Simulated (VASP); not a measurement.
Crystal: SiC.

```
Si C
1.0
     0.00000    2.18985    2.18985
     2.18985    0.00000    2.18985
     2.18985    2.18985    0.00000
Si C
1 1
Direct
  0.75000 0.75000 0.75000
  0.00000 0.00000 0.00000
```

Base run:

- Program: VASP 6.6.1
- Functional: PBE
- Potentials or basis: VASP PAW PBE potentials, release 64 (Si, C)
- Cutoff: 600 eV
- k mesh: 8 × 8 × 8
- Occupations: fermi-dirac, width 0.01 eV
- Spin: no spin polarisation

Its results: band gap on the k mesh 1.37 eV (least direct gap 4.53 eV); pressure -0.2 GPa.

Task: The run is repeated on the same cell with these changes: k mesh from 8 × 8 × 8 to 11 × 11 × 11. What comes out?

Result: Band gap on the k mesh 1.47 eV (least direct gap 4.58 eV); pressure -0.2 GPa.

Caveats: an odd mesh through Γ misses points on the zone boundary, where band edges can lie (at least some runs).

Timing: of two timed runs behind this (PBE single point; inputs of 2 atoms), the shorter needed 14 s of wall time and the longer 19 s, on one MPI rank of Intel Xeon 8481C. Launch command: `mpirun -np 1 vasp_std > vasp.out`. The hosts were shared, so the times are rough.
